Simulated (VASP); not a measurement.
# Hf (C2/c) in VASP: further runs

The runs below take Hf through single point, with revPBE.

All numbers are computed with VASP 6.6.1; they aren't measurements. Logs are shortened: lines on timing, memory, paths and dates and some standing lists are left out, and cuts for length are marked.

**1. The cell of the first run**

Symmetry: C2/c, No. 15, monoclinic system. Conventional cell: a = 3.070 Å, b = 10.200 Å, c = 3.105 Å, α = 90.00°, β = 90.10°, γ = 90.00°. Within 4.0 Å of Hf (site symmetry 2) lie 10 Hf at 3.05 to 3.34 Å.

**2. Single point, revPBE (24.31 Å³/atom)**

INCAR

```
ALGO = Normal
EDIFF = 1E-6
ENCUT = 500
GGA = RE
GGA_COMPAT = F
ISIF = 2
ISMEAR = -1
LASPH = T
LCHARG = T
LELF = T
LREAL = F
LVHAR = T
LWAVE = F
NBANDS = 17
NELM = 120
PREC = Accurate
SIGMA = 0.1
```

KPOINTS

```
k-points
0
Gamma
  12 12 11
```

POSCAR

```
Hf
1.0
   -3.3770587618      3.8354759719      1.5005692883
    3.8354759719     -3.3770587618      1.5005692883
    2.1449037047      2.1449037047     -0.6609773283
Hf
2
Direct
    0.0201582992      0.9798417008      1.0000000000
    0.7298417008      0.2701582992      0.5000000000
```

Potentials or basis: VASP PAW PBE potentials, release 64 (Hf_pv).

Launch:

```console
cat potpaw_PBE.64/Hf_pv/POTCAR > POTCAR
mpirun -np 1 vasp_std > vasp.out
```

OUTCAR:

```text
EDIFF = 1E-6
   ENCUT = 500
   GGA = RE
   ISIF = 2
   ISMEAR = -1
   LASPH = T
   LREAL = F
   NELM = 120
   PREC = Accurate

 ion  position               nearest neighbor table
   1  0.020  0.980  0.000-   2 3.05   2 3.05   2 3.06   2 3.06   2 3.34   2 3.34
   2  0.730  0.270  0.500-   1 3.05   1 3.05   1 3.06   1 3.06   1 3.34   1 3.34

  LATTYP: Found a base centered monoclinic cell.
 ALAT       =     3.0703624270
 B/A-ratio  =     3.3221043711
 C/A-ratio  =     1.0111286249
 COS(beta)  =    -0.0018005611

  Lattice vectors:

 A1 = (  -3.3770587618,   3.8354759719,   1.5005692883)
 A2 = (   3.8354759719,  -3.3770587618,   1.5005692883)
 A3 = (   2.1449037047,   2.1449037047,  -0.6609773283)

Analysis of symmetry for initial positions (statically):
=====================================================================
 Subroutine PRICEL returns:
 Original cell was already a primitive cell.

 Routine SETGRP: Setting up the symmetry group for a
 base centered monoclinic supercell.

 Subroutine GETGRP returns: Found  4 space group operations
 (whereof  2 operations were pure point group operations)
 out of a pool of  4 trial point group operations.

The static configuration has the point symmetry C_2 .
 The point group associated with its full space group is C_2h.

Analysis of symmetry for dynamics (positions and initial velocities):
=====================================================================
 Subroutine PRICEL returns:
 Original cell was already a primitive cell.

 Routine SETGRP: Setting up the symmetry group for a
 base centered monoclinic supercell.

 Subroutine GETGRP returns: Found  4 space group operations
 (whereof  2 operations were pure point group operations)
 out of a pool of  4 trial point group operations.

The dynamic configuration has the point symmetry C_2 .
 The point group associated with its full space group is C_2h.

 Subroutine INISYM returns: Found  4 space group operations
 (whereof  2 operations are pure point group operations),
 and found     1 'primitive' translations

----------------------------------------------------------------------------------------

                                     Primitive cell

  volume of cell :      48.6136

  direct lattice vectors                    reciprocal lattice vectors
    -3.377058762  3.835475972  1.500569288    -0.020290969  0.118356543  0.318227576
     3.835475972 -3.377058762  1.500569288     0.118356543 -0.020290969  0.318227576
     2.144903705  2.144903705 -0.660977328     0.222631219  0.222631219 -0.068012842

  length of vectors
     5.326078295  5.326078295  3.104531339     0.340130541  0.340130541  0.322110332

  position of ions in fractional coordinates (direct lattice)
     0.020158299  0.979841701  0.000000000
     0.729841701  0.270158299  0.500000000

  ion indices of the primitive-cell ions
   primitive index   ion index
                 1           1
                 2           2

----------------------------------------------------------------------------------------

 KPOINTS: k-points

Automatic generation of k-mesh.
 Grid dimensions read from file:
 generate k-points for:   12   12   11

 Generating k-lattice:

  Cartesian coordinates                     Fractional coordinates (reciprocal lattice)
    -0.001690914  0.009863045  0.026518965     0.083333333  0.000000000 -0.000000000
     0.009863045 -0.001690914  0.026518965     0.000000000  0.083333333 -0.000000000
     0.020239202  0.020239202 -0.006182986     0.000000000  0.000000000  0.090909091

  Length of vectors
     0.028344212  0.028344212  0.029282757

  Shift w.r.t. Gamma in fractional coordinates (k-lattice)
     0.000000000  0.000000000  0.000000000

 Subroutine IBZKPT returns following result:
 ===========================================

 Found    433 irreducible k-points:

 Following reciprocal coordinates:
            Coordinates               Weight
  0.000000  0.000000  0.000000      1.000000
  0.083333 -0.000000 -0.000000      4.000000
  0.166667 -0.000000  0.000000      4.000000
  0.250000  0.000000 -0.000000      4.000000
  0.333333 -0.000000 -0.000000      4.000000
  0.416667 -0.000000 -0.000000      4.000000
[... 16 lines left out ...]
  0.500000  0.166667  0.000000      4.000000
 -0.416667  0.166667  0.000000      4.000000
 [... further k-points ...]
   k-points           NKPTS =    433   k-points in BZ     NKDIM =    433   number of bands    NBANDS=     17
   number of dos      NEDOS =    301   number of ions     NIONS =      2
   total plane-waves  NPLWV =  38400
   dimension x,y,z NGX =    40 NGY =   40 NGZ =   24
   dimension x,y,z NGXF=    80 NGYF=   80 NGZF=   48
   ions per type =               2
   NGX,Y,Z   is equivalent  to a cutoff of  12.49, 12.49, 12.85 a.u.
   NGXF,Y,Z  is equivalent  to a cutoff of  24.97, 24.97, 25.70 a.u.
 SYSTEM =  unknown system
   PREC   = accura    normal or accurate (medium, high low for compatibility)
   ISTART =      0    job   : 0-new  1-cont  2-samecut
   ICHARG =      2    charge: 1-file 2-atom 10-const
   ISPIN  =      1    spin polarized calculation?
   LNONCOLLINEAR =      F non collinear calculations
   LSORBIT =      F    spin-orbit coupling
   LASPH  =      T    aspherical Exc in radial PAW
   ENCUT  =  500.0 eV  36.75 Ry    6.06 a.u.   9.71  9.71  5.66*2*pi/ulx,y,z
   NELM   =    120;   NELMIN=  2; NELMDL= -5     # of ELM steps
   EDIFF  = 0.1E-05   stopping-criterion for ELM
   LREAL  =      F    real-space projection
   EDIFFG = 0.1E-04   stopping-criterion for IOM
   NSW    =      0    number of steps for IOM
   IBRION =     -1    ionic relax: 0-MD 1-quasi-New 2-CG
   NFREE  =      0    steps in history (QN), initial steepest desc. (CG)
   ISIF   =      2    stress and relaxation
   ISYM   =      2    0-nonsym 1-usesym 2-fastsym
   POTIM  = 0.5000    time-step for ionic-motion
   TEBEG  =    0.0;   TEEND  =   0.0 temperature during run
   PSTRESS=    0.0 pullay stress
   NELECT =      20.0000    total number of electrons
   NUPDOWN=      -1.0000    fix difference up-down
   EMIN   =  10.00;   EMAX   =-10.00  energy-range for DOS
   EFERMI =   0.00;   METHOD = LEGACY
   ISMEAR =    -1;   SIGMA  =   0.10  broadening in eV -4-tet -1-fermi 0-gaus
   EFERMI_NEDOS =   21; number of points for ismear=-14 and -15
   IALGO  =     38    algorithm
   IMIX   =      4    mixing-type and parameters
     AMIX     =   0.40;   BMIX     =  1.00
     AMIX_MAG =   1.60;   BMIX_MAG =  1.00
  volume/ion in A,a.u.               =      24.31       164.03
  Fermi-wavevector in a.u.,A,eV,Ry     =   1.217584  2.300900 20.170777  1.482510
  Thomas-Fermi vector in A             =   2.352899
   LORBIT       =      0    0 simple, 1 ext, 2 COOP (PROOUT), +10 PAW based schemes
   GGA     = RE    functional components
   LHFCALC =     F    Hartree Fock is set to
   AEXX    =    0.0000 exact exchange contribution
   IVDW    =     0    specifies the selected vdW correction
   LEPSILON=     F    determine dielectric tensor
   LRPA    =     F    only Hartree local field effects (RPA)
 non-spin polarized calculation
  energy-cutoff  :      500.00
  volume of cell :       48.61
 maximum number of plane-waves:      1252
   NGX = 19   NGY = 19   NGZ = 11

 number of electron      20.0000002 magnetization

 Free energy of the ion-electron system (eV)
  ---------------------------------------------------
  ext. energy  EPLUGINS =         0.00000000
  ---------------------------------------------------
  free energy    TOTEN  =       -18.79760396 eV

  energy without entropy =      -18.74984076  energy(sigma->0) =      -18.77372236

 E-fermi :   4.2628     XC(G=0): -10.7859

 val. band max:        4.2616164862   @ k =  -0.4167   0.3333   0.3636
 cond. band min:       4.2683597589   @ k =  -0.3333   0.3333   0.3636
 fundamental gap:      0.0067432727
 Fermi energy:         4.2627692576

 k-point     1 :       0.0000    0.0000    0.0000
  band No.  band energies     occupation
      1     -26.6518      2.00000
      2     -26.1853      2.00000
      3     -26.1584      2.00000
      4     -25.9812      2.00000
      5     -25.9618      2.00000
      6     -25.9473      2.00000
[... 9 lines left out ...]
     16       9.1751      0.00000
     17      10.2520      0.00000

 k-point     2 :       0.0833   -0.0000   -0.0000
  band No.  band energies     occupation
      1     -26.6424      2.00000
      2     -26.2074      2.00000
      3     -26.1780      2.00000
      4     -26.0189      2.00000
      5     -25.9553      2.00000
      6     -25.9480      2.00000
[... 9 lines left out ...]
     16       9.1729      0.00000
     17       9.8895      0.00000

 k-point     3 :       0.1667   -0.0000    0.0000
  band No.  band energies     occupation
      1     -26.6206      2.00000
      2     -26.3251      2.00000
      3     -26.1574      2.00000
      4     -26.1149      2.00000
      5     -25.9540      2.00000
      6     -25.9505      2.00000
[... 9 lines left out ...]
     16       9.2056      0.00000
     17       9.8672      0.00000

 k-point     4 :       0.2500    0.0000   -0.0000
  band No.  band energies     occupation
      1     -26.6099      2.00000
      2     -26.4698      2.00000
      3     -26.2181      2.00000
      4     -26.1266      2.00000
      5     -25.9709      2.00000
      6     -25.9565      2.00000
[... 9 lines left out ...]
     16       8.6807      0.00000
     17      10.2802      0.00000

 k-point     5 :       0.3333   -0.0000   -0.0000
  band No.  band energies     occupation
      1     -26.6462      2.00000
      2     -26.6047      2.00000
      3     -26.2607      2.00000
      4     -26.0904      2.00000
      5     -26.0045      2.00000
      6     -25.9677      2.00000
[... 9 lines left out ...]
     16       8.5290      0.00000
     17      10.4713      0.00000

 k-point     6 :       0.4167   -0.0000   -0.0000
  band No.  band energies     occupation
      1     -26.7089      2.00000
      2     -26.6982      2.00000
      3     -26.2397      2.00000
      4     -26.0548      2.00000
      5     -26.0462      2.00000
      6     -25.9851      2.00000
[... 9 lines left out ...]
     16       8.6860      0.00000
     17      10.1204      0.00000

 k-point     7 :       0.5000    0.0000   -0.0000
  band No.  band energies     occupation
      1     -26.7374      2.00000
      2     -26.7315      2.00000
      3     -26.2178      2.00000
      4     -26.0703      2.00000
      5     -26.0333      2.00000
      6     -25.9999      2.00000
[... 9 lines left out ...]
     16       8.8300      0.00000
     17       9.9409      0.00000

 k-point     8 :       0.0833    0.0833    0.0000
  band No.  band energies     occupation
      1     -26.6285      2.00000
      2     -26.3227      2.00000
      3     -26.1593      2.00000
      4     -26.1168      2.00000
      5     -25.9485      2.00000
      6     -25.9456      2.00000
[... 9 lines left out ...]
     16       9.1652      0.00000
     17      10.0080      0.00000
[... 203 lines left out ...]
      1     -26.6622      2.00000
      2     -26.5940      2.00000
      3     -26.2800      2.00000
      4     -26.0970      2.00000
      5     -25.9783      2.00000
      6     -25.9610      2.00000
[... 9 lines left out ...]
     16       8.2754      0.00000
     17      10.7158      0.00000

 k-point    20 :       0.2500    0.1667    0.0000
  band No.  band energies     occupation
      1     -26.7256      2.00000
      2     -26.6824      2.00000
      3     -26.2656      2.00000
      4     -26.0628      2.00000
      5     -26.0183      2.00000
      6     -25.9770      2.00000
[... 9 lines left out ...]
     16       8.3765      0.00000
     17      10.4264      0.00000

 k-point    21 :       0.3333    0.1667    0.0000
  band No.  band energies     occupation
      1     -26.7567      2.00000
      2     -26.7103      2.00000
      3     -26.2231      2.00000
      4     -26.0670      2.00000
      5     -26.0333      2.00000
      6     -25.9999      2.00000
[... 9 lines left out ...]
     16       8.6721      0.00000
     17      10.0732      0.00000

 k-point    22 :       0.4167    0.1667   -0.0000
  band No.  band energies     occupation
      1     -26.7264      2.00000
      2     -26.6747      2.00000
      3     -26.1986      2.00000
      4     -26.0949      2.00000
      5     -26.0389      2.00000
      6     -26.0012      2.00000
[... 9 lines left out ...]
     16       8.9197      0.00000
     17       9.8227      0.00000

 k-point    23 :       0.5000    0.1667    0.0000
  band No.  band energies     occupation
      1     -26.6371      2.00000
      2     -26.5972      2.00000
      3     -26.2141      2.00000
      4     -26.0744      2.00000
      5     -26.0710      2.00000
      6     -25.9841      2.00000
[... 9 lines left out ...]
     16       8.9425      0.00000
     17       9.8910      0.00000

 k-point    24 :      -0.4167    0.1667    0.0000
  band No.  band energies     occupation
      1     -26.5584      2.00000
      2     -26.4870      2.00000
      3     -26.1916      2.00000
      4     -26.1114      2.00000
      5     -26.0366      2.00000
      6     -25.9721      2.00000
[... 9 lines left out ...]
     16       9.0241      0.00000
     17       9.7643      0.00000

 [... further k-points ...]

------------------------ aborting loop because EDIFF is reached ----------------------------------------

  FORCE on cell =-STRESS in cart. coord.  units (eV):
  Direction    XX          YY          ZZ          XY          YZ          ZX
  --------------------------------------------------------------------------------------
  -------------------------------------------------------------------------------------
  Total       -0.1672193     -0.1672193     -0.1381339      0.0195014      0.0061782      0.0061783
  in kB       -5.5111089     -5.5111089     -4.5525319      0.6427161      0.2036183      0.2036198
  external PRESSURE =      -5.1915832 kB  Pullay stress =       0.0000000 kB

 VOLUME and BASIS-vectors are now :
 -----------------------------------------------------------------------------
  energy-cutoff  :      500.00
  volume of cell :       48.61
      direct lattice vectors                 reciprocal lattice vectors
    -3.377058762  3.835475972  1.500569288    -0.020290969  0.118356543  0.318227576
     3.835475972 -3.377058762  1.500569288     0.118356543 -0.020290969  0.318227576
     2.144903705  2.144903705 -0.660977328     0.222631219  0.222631219 -0.068012842

 POSITION                                       TOTAL-FORCE (eV/Angst)
 -----------------------------------------------------------------------------------
      3.69008     -3.23167      1.50057        -0.039609      0.039609      0.000000
     -0.35608      2.95940      1.17008         0.039609     -0.039609     -0.000000
 -----------------------------------------------------------------------------------
    total drift:                                0.000000      0.000000      0.000000

  FREE ENERGIE OF THE ION-ELECTRON SYSTEM (eV)
  ---------------------------------------------------
  free  energy   TOTEN  =       -18.7976039643 eV

  energy  without entropy=      -18.7498407626  energy(sigma->0) =      -18.77372236
```

Wall time 4.6 min (1 thread of Oxide Virtual Turin-like, shared host); peak memory 0.37 GiB.

Results:

```yaml
Free_energy: -18.7976 eV
Pressure: -0.5 GPa
Largest_force: 0.056 eV/Å
Band_gap_on_the_k_mesh: zero (bands 10 and 11 overlap by 0.93 eV)
```

Forces in eV/Å, atoms in the order of the input:
```
Hf  -0.040  0.040  0.000
Hf   0.040 -0.040  0.000
```

Levels at points of the mesh, in eV from the Fermi level:
```tsv
k point	band 6	band 7	band 8	band 9	band 10	band 11	band 12	band 13	band 14	band 15
(0.00, 0.00, 0.00)	-30.21	-6.88	-3.25	-1.75	-0.07	0.52	1.69	2.84	3.19	4.38
(0.50, 0.00, 0.00)	-30.26	-3.38	-2.68	-1.18	0.33	0.77	1.32	1.89	1.92	3.48
(0.50, 0.50, 0.00)	-30.22	-5.36	-4.57	-1.88	-0.97	0.14	2.07	2.81	2.85	3.99
```

Caveat: the PAW data sets were made with another functional, which shifts forces and pressure a little; spin-orbit coupling is left out, which moves the levels of the heavy elements.

(Part 1 of 2 ends here.)
